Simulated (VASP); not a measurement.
# MgO in VASP: single point with PBE

Aim: the single point of MgO with PBE.

Everything below comes from runs of VASP 6.6.1. Logs are shortened: lines on timing, memory, paths and dates and some standing lists are left out, and cuts for length are marked.

**1. The cell of the first run**

The cell holds a slab with vacuum, 8 atoms: a = 3.008 Å, b = 3.008 Å, c = 27.229 Å, α = 90.00°, β = 90.00°, γ = 90.00°.

**2. Single point, PBE**

File INCAR:

```
SYSTEM = MgO
PREC = Accurate
ENCUT = 520
EDIFF = 1E-6
ISMEAR = 1
SIGMA = 0.1
LREAL = .FALSE.
LASPH = .TRUE.
NELM = 120
ALGO = Normal
ISIF = 2
LWAVE = .FALSE.
LCHARG = .FALSE.
LDIPOL = .TRUE.
IDIPOL = 3
DIPOL = 0.5 0.5 0.337
GGA = PE
NBANDS = 26
GGA_COMPAT = .FALSE.
NELMDL = -8
```

File KPOINTS:

```
regular mesh
0
G
  18 18 1
  0 0 0
```

File POSCAR:

```
MgO
1.0
    3.0083412083      0.0000000000      0.0000000000
    0.0000000000      3.0083412083      0.0000000000
    0.0000000000      0.0000000000     27.2286573218
Mg O
4 4
Direct
    0.0000000000      0.0000000000      0.2205862617
    0.5000000000      0.5000000000      0.2976578635
    1.0000000000      1.0000000000      0.3759647806
    0.5000000000      0.5000000000      0.4542512302
    0.5000000000      0.5000000000      0.2187827233
    0.0000000000      1.0000000000      0.2979598743
    0.5000000000      0.5000000000      0.3759366742
    0.0000000000      1.0000000000      0.4540837026
```

Potentials or basis: VASP PAW PBE potentials, release 64 (Mg, O).

Command:

```sh
$ cat potpaw_PBE.64/Mg/POTCAR potpaw_PBE.64/O/POTCAR > POTCAR
$ mpirun -np 1 vasp_std > vasp.out
```

OUTCAR:

```text
SYSTEM = MgO
   PREC = Accurate
   ENCUT = 520
   EDIFF = 1E-6
   ISMEAR = 1
   LREAL = .FALSE.
   LASPH = .TRUE.
   NELM = 120
   ISIF = 2
   GGA = PE
   NELMDL = -8

 ion  position               nearest neighbor table
   1  0.000  0.000  0.221-   6 2.11   5 2.13   5 2.13   5 2.13   5 2.13   2 2.99   2 2.99   2 2.99
                             2 2.99
   2  0.500  0.500  0.298-   6 2.13   6 2.13   6 2.13   6 2.13   7 2.13   5 2.15   1 2.99   1 2.99
                             1 2.99   1 2.99   3 3.01   3 3.01   3 3.01   3 3.01
   3  0.000  0.000  0.376-   6 2.12   8 2.13   7 2.13   7 2.13   7 2.13   7 2.13   4 3.01   4 3.01
                             4 3.01   4 3.01   2 3.01   2 3.01   2 3.01   2 3.01
   4  0.500  0.500  0.454-   8 2.13   8 2.13   8 2.13   8 2.13   7 2.13   3 3.01   3 3.01   3 3.01
                             3 3.01
   5  0.500  0.500  0.219-   1 2.13   1 2.13   1 2.13   1 2.13   2 2.15
   6  0.000  0.000  0.298-   1 2.11   3 2.12   2 2.13   2 2.13   2 2.13   2 2.13
   7  0.500  0.500  0.376-   3 2.13   3 2.13   3 2.13   3 2.13   2 2.13   4 2.13
   8  0.000  0.000  0.454-   3 2.13   4 2.13   4 2.13   4 2.13   4 2.13

  LATTYP: Found a simple tetragonal cell.
 ALAT       =     3.0083412083
 C/A-ratio  =     9.0510535330

  Lattice vectors:

 A1 = (   3.0083412083,   0.0000000000,   0.0000000000)
 A2 = (   0.0000000000,   3.0083412083,   0.0000000000)
 A3 = (   0.0000000000,   0.0000000000,  27.2286573218)

Analysis of symmetry for initial positions (statically):
=====================================================================
 Subroutine PRICEL returns:
 Original cell was already a primitive cell.

 Routine SETGRP: Setting up the symmetry group for a
 simple tetragonal supercell.

 Subroutine GETGRP returns: Found  8 space group operations
 (whereof  8 operations were pure point group operations)
 out of a pool of 16 trial point group operations.

The static configuration has the point symmetry C_4v.

Analysis of symmetry for dynamics (positions and initial velocities):
=====================================================================
 Subroutine PRICEL returns:
 Original cell was already a primitive cell.

 Routine SETGRP: Setting up the symmetry group for a
 simple tetragonal supercell.

 Subroutine GETGRP returns: Found  8 space group operations
 (whereof  8 operations were pure point group operations)
 out of a pool of 16 trial point group operations.

The dynamic configuration has the point symmetry C_4v.

 Subroutine INISYM returns: Found  8 space group operations
 (whereof  8 operations are pure point group operations),
 and found     1 'primitive' translations

----------------------------------------------------------------------------------------

                                     Primitive cell

  volume of cell :     246.4225

  direct lattice vectors                    reciprocal lattice vectors
     3.008341208  0.000000000  0.000000000     0.332409102  0.000000000  0.000000000
     0.000000000  3.008341208  0.000000000     0.000000000  0.332409102  0.000000000
     0.000000000  0.000000000 27.228657322     0.000000000  0.000000000  0.036726012

  length of vectors
     3.008341208  3.008341208 27.228657322     0.332409102  0.332409102  0.036726012

  position of ions in fractional coordinates (direct lattice)
     0.000000000  0.000000000  0.220586262
     0.500000000  0.500000000  0.297657863
     0.000000000  0.000000000  0.375964781
     0.500000000  0.500000000  0.454251230
     0.500000000  0.500000000  0.218782723
     0.000000000  0.000000000  0.297959874
     0.500000000  0.500000000  0.375936674
     0.000000000  0.000000000  0.454083703

  ion indices of the primitive-cell ions
   primitive index   ion index
                 1           1
                 2           2
                 3           3
                 4           4
                 5           5
                 6           6
                 7           7
                 8           8

----------------------------------------------------------------------------------------

 KPOINTS: regular mesh

Automatic generation of k-mesh.
 Grid dimensions read from file:
 generate k-points for:   18   18    1

 Generating k-lattice:

  Cartesian coordinates                     Fractional coordinates (reciprocal lattice)
     0.018467172  0.000000000  0.000000000     0.055555556  0.000000000  0.000000000
     0.000000000  0.018467172  0.000000000     0.000000000  0.055555556  0.000000000
     0.000000000  0.000000000  0.036726012     0.000000000  0.000000000  1.000000000

  Length of vectors
     0.018467172  0.018467172  0.036726012

  Shift w.r.t. Gamma in fractional coordinates (k-lattice)
     0.000000000  0.000000000  0.000000000

 Subroutine IBZKPT returns following result:
 ===========================================

 Found     55 irreducible k-points:

 Following reciprocal coordinates:
            Coordinates               Weight
  0.000000  0.000000  0.000000      1.000000
  0.055556  0.000000  0.000000      4.000000
  0.111111  0.000000  0.000000      4.000000
  0.166667  0.000000  0.000000      4.000000
  0.222222  0.000000  0.000000      4.000000
  0.277778  0.000000  0.000000      4.000000
[... 16 lines left out ...]
  0.277778  0.111111  0.000000      8.000000
  0.333333  0.111111  0.000000      8.000000
 [... further k-points ...]
   k-points           NKPTS =     55   k-points in BZ     NKDIM =     55   number of bands    NBANDS=     26
   number of dos      NEDOS =    301   number of ions     NIONS =      8
   total plane-waves  NPLWV = 120960
   dimension x,y,z NGX =    24 NGY =   24 NGZ =  210
   dimension x,y,z NGXF=    48 NGYF=   48 NGZF=  420
   ions per type =               4   4
   NGX,Y,Z   is equivalent  to a cutoff of  13.26, 13.26, 12.82 a.u.
   NGXF,Y,Z  is equivalent  to a cutoff of  26.53, 26.53, 25.64 a.u.
 SYSTEM =  MgO
   PREC   = accura    normal or accurate (medium, high low for compatibility)
   ISTART =      0    job   : 0-new  1-cont  2-samecut
   ICHARG =      2    charge: 1-file 2-atom 10-const
   ISPIN  =      1    spin polarized calculation?
   LNONCOLLINEAR =      F non collinear calculations
   LSORBIT =      F    spin-orbit coupling
   LASPH  =      T    aspherical Exc in radial PAW
   ENCUT  =  520.0 eV  38.22 Ry    6.18 a.u.   5.59  5.59 50.63*2*pi/ulx,y,z
   NELM   =    120;   NELMIN=  2; NELMDL= -8     # of ELM steps
   EDIFF  = 0.1E-05   stopping-criterion for ELM
   LREAL  =      F    real-space projection
   EDIFFG = 0.1E-04   stopping-criterion for IOM
   NSW    =      0    number of steps for IOM
   IBRION =     -1    ionic relax: 0-MD 1-quasi-New 2-CG
   NFREE  =      0    steps in history (QN), initial steepest desc. (CG)
   ISIF   =      2    stress and relaxation
   ISYM   =      2    0-nonsym 1-usesym 2-fastsym
   POTIM  = 0.5000    time-step for ionic-motion
   TEBEG  =    0.0;   TEEND  =   0.0 temperature during run
   PSTRESS=    0.0 pullay stress
   NELECT =      32.0000    total number of electrons
   NUPDOWN=      -1.0000    fix difference up-down
   EMIN   =  10.00;   EMAX   =-10.00  energy-range for DOS
   EFERMI =   0.00;   METHOD = LEGACY
   ISMEAR =     1;   SIGMA  =   0.10  broadening in eV -4-tet -1-fermi 0-gaus
   EFERMI_NEDOS =   21; number of points for ismear=-14 and -15
   IALGO  =     38    algorithm
   IMIX   =      4    mixing-type and parameters
     AMIX     =   0.40;   BMIX     =  1.00
     AMIX_MAG =   1.60;   BMIX_MAG =  1.00
  volume/ion in A,a.u.               =      30.80       207.87
  Fermi-wavevector in a.u.,A,eV,Ry     =   0.829019  1.566619  9.350919  0.687273
  Thomas-Fermi vector in A             =   1.941495
   LORBIT       =      0    0 simple, 1 ext, 2 COOP (PROOUT), +10 PAW based schemes
   GGA     = PE    functional components
   LHFCALC =     F    Hartree Fock is set to
   AEXX    =    0.0000 exact exchange contribution
   IVDW    =     0    specifies the selected vdW correction
   LEPSILON=     F    determine dielectric tensor
   LRPA    =     F    only Hartree local field effects (RPA)
 non-spin polarized calculation
 Methfessel and Paxton  Order N= 1 SIGMA  =   0.10
  energy-cutoff  :      520.00
  volume of cell :      246.42
 maximum number of plane-waves:      6675
 NGX is ok and might be reduce to    24
   NGX = 11   NGY = 11   NGZ =101

 number of electron      32.0000005 magnetization

 dipolmoment           0.000000      0.000000     -0.023990 electrons x Angstroem

 Free energy of the ion-electron system (eV)
  ---------------------------------------------------
  ext. energy  EPLUGINS =         0.00000000
  ---------------------------------------------------
  free energy    TOTEN  =       -46.61011126 eV

  energy without entropy =      -46.61231804  energy(sigma->0) =      -46.61084685

 E-fermi :  -2.4867     XC(G=0):  -3.9918

 val. band max:       -2.5138003651   @ k =   0.0000   0.0000   0.0000
 cond. band min:       0.7245472654   @ k =   0.0000   0.0000   0.0000
 fundamental gap:      3.2383476305
 Fermi energy:        -2.4867385065

 k-point     1 :       0.0000    0.0000    0.0000
  band No.  band energies     occupation
      1     -19.3970      2.00000
      2     -18.8984      2.00000
      3     -18.3566      2.00000
      4     -18.1117      2.00000
      5      -6.0768      2.00000
      6      -5.1258      2.00000
[... 18 lines left out ...]
     25       5.4823      0.00000
     26       6.6046      0.00000

 k-point     2 :       0.0556    0.0000    0.0000
  band No.  band energies     occupation
      1     -19.3774      2.00000
      2     -18.8827      2.00000
      3     -18.3461      2.00000
      4     -18.1054      2.00000
      5      -6.0589      2.00000
      6      -5.1395      2.00000
[... 18 lines left out ...]
     25       5.5290      0.00000
[... 608 lines left out ...]
     25       6.5546      0.00000
     26       7.6753      0.00000

 k-point    24 :       0.3333    0.1111    0.0000
  band No.  band energies     occupation
      1     -18.7576      2.00000
      2     -18.4350      2.00000
      3     -18.1127      2.00000
      4     -17.9354      2.00000
      5      -6.1443      2.00000
      6      -6.0656      2.00000
[... 18 lines left out ...]
     25       6.9650      0.00000
     26       7.2547      0.00000

 [... further k-points ...]

------------------------ aborting loop because EDIFF is reached ----------------------------------------

 vacuum level on the upper side and lower side of the slab       (xc-potential included)        -0.412         0.056

  FORCE on cell =-STRESS in cart. coord.  units (eV):
  Direction    XX          YY          ZZ          XY          YZ          ZX
  --------------------------------------------------------------------------------------
  -------------------------------------------------------------------------------------
  Total       -4.1514143     -4.1514143     -0.3192279      0.0000000      0.0000000      0.0000000
  in kB      -26.9914521    -26.9914521     -2.0755395      0.0000000      0.0000000      0.0000000
  external PRESSURE =     -18.6861479 kB  Pullay stress =       0.0000000 kB

 VOLUME and BASIS-vectors are now :
 -----------------------------------------------------------------------------
  energy-cutoff  :      520.00
  volume of cell :      246.42
      direct lattice vectors                 reciprocal lattice vectors
     3.008341208  0.000000000  0.000000000     0.332409102  0.000000000  0.000000000
     0.000000000  3.008341208  0.000000000     0.000000000  0.332409102  0.000000000
     0.000000000  0.000000000 27.228657322     0.000000000  0.000000000  0.036726012

 POSITION                                       TOTAL-FORCE (eV/Angst)
 -----------------------------------------------------------------------------------
      0.00000      0.00000      6.00627         0.000000      0.000000      0.026445
      1.50417      1.50417      8.10482         0.000000      0.000000      0.003308
      0.00000      0.00000     10.23702         0.000000      0.000000      0.002815
      1.50417      1.50417     12.36865         0.000000      0.000000     -0.521439
      1.50417      1.50417      5.95716         0.000000     -0.000000      0.002368
      0.00000      0.00000      8.11305        -0.000000      0.000000      0.001026
      1.50417      1.50417     10.23625         0.000000     -0.000000      0.006662
      0.00000      0.00000     12.36409         0.000000      0.000000      0.478814
 -----------------------------------------------------------------------------------
    total drift:                                0.000000     -0.000000      0.000251

  FREE ENERGIE OF THE ION-ELECTRON SYSTEM (eV)
  ---------------------------------------------------
  free  energy   TOTEN  =       -46.6101112593 eV

  energy  without entropy=      -46.6123180434  energy(sigma->0) =      -46.61084685

 vacuum level on the upper side and lower side of the slab         2.119         2.597
```

It took 9.1 min on 1 thread of Oxide Virtual Turin-like, shared host; peak memory 0.48 GiB.

What came out:

```
Free energy            : -46.6101 eV
Largest force          : 0.521 eV/Å
Band gap on the k mesh : 3.24 eV
```

Forces in eV/Å, atoms in the order of the input:
```
Mg   0.000  0.000  0.026
Mg   0.000  0.000  0.003
Mg   0.000  0.000  0.003
Mg   0.000  0.000 -0.521
O    0.000  0.000  0.002
O    0.000  0.000  0.001
O    0.000  0.000  0.007
O    0.000  0.000  0.479
```
